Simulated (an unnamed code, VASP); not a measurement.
## Au in VASP and in the unnamed code

Contents of INCAR:

```
SYSTEM = Au
  PREC = Accurate
  ENCUT = 520
  EDIFF = 1E-6
  ISMEAR = 0
  SIGMA = 0.15
  LREAL = .FALSE.
  LASPH = .TRUE.
  NELM = 100
  ALGO = Fast
  ISIF = 2
  LWAVE = .FALSE.
  LCHARG = .FALSE.
  GGA = PS
  NBANDS = 18
```

The input KPOINTS:

```
regular mesh
0
G
  20 20 10
  0 0 0
```

POSCAR

```
Au
1.0
    1.4113099650     -2.5559330250      0.0000000000
    1.4113099650      2.5559330250      0.0000000000
    0.0000000000      0.0000000000      4.8931696100
Au
2
Direct
    0.5534988687      0.3402168963      0.2500000000
    0.3346720300      0.6653279700      0.7500000000
```

Input for the unnamed code:

```yaml
crystal:
  lattice:
    - [1.411309965, -2.555933025, 0.0]
    - [1.411309965, 2.555933025, 0.0]
    - [0.0, 0.0, 4.89316961]
  atoms:
    - { symbol: Au, position: [0.5534988687, 0.3402168963, 0.25] }
    - { symbol: Au, position: [0.33467203, 0.66532797, 0.75] }
basis:
  ecutwfc: 420
kpoints:
  mp_grid: { grid: [20, 20, 10] }
hamiltonian:
  xc: pbesol
scf:
  occupations: { method: gaussian, width: 0.15 }
output:
  forces: true
  stress: true
  eigenvalues: true
```

Alike in both runs: task single point; functional PBEsol; k mesh 20 × 20 × 10; occupations gaussian, width 0.15 eV; no spin polarisation.

|  | VASP | unnamed code |
| --- | --- | --- |
| version | VASP 6.6.1 | unnamed code |
| potentials or method | VASP PAW PBE potentials, release 64 (Au) | scalar-relativistic, plane waves, PAW |
| plane-wave cutoff (eV) | 520 | 420 |
| valence electrons in the cell | 22 | 38 |

```csv
,VASP,unnamed code,unnamed code less VASP
gap on the k mesh at the Fermi level (eV),none,none,-
pressure (GPa),-4.9,-4.6,+0.22
"traceless stress, the component that is largest in VASP (GPa)",-0.76,-0.77,-0.009
rms of the force components (eV/Å),0.109,0.109,-0.0001
```

VASP's potentials were made for PBE, not for PBEsol. Atom by atom the forces differ by 0.000 eV/Å (rms over components). A gap of «none» marks a metal or a gap that the smearing closes. VASP's potentials hold 22 valence electrons a cell and the unnamed code's 38, so a difference there can come from the potentials and not from the codes.

Neither program's run includes spin-orbit coupling.

How long it took:

|  | VASP | unnamed code |
| --- | --- | --- |
| wall time | not given | 33 s |
| run on | 1 core | 1 thread |
| processor | Intel Xeon 6975P-C (Granite Rapids) | virtual AMD Turin (Zen 5) |
| launch command | `mpirun -np 1 vasp_std > vasp.out` | `dft run input.yaml --threads 1 --pin off --max-ram 2560MiB --backend cpu --events-out ev --progress --plain --runs-dir out` |

Each time is that of a single run on a host shared with other jobs, which can slow it. A time includes anything else that the run computed. The unnamed code was a development build.
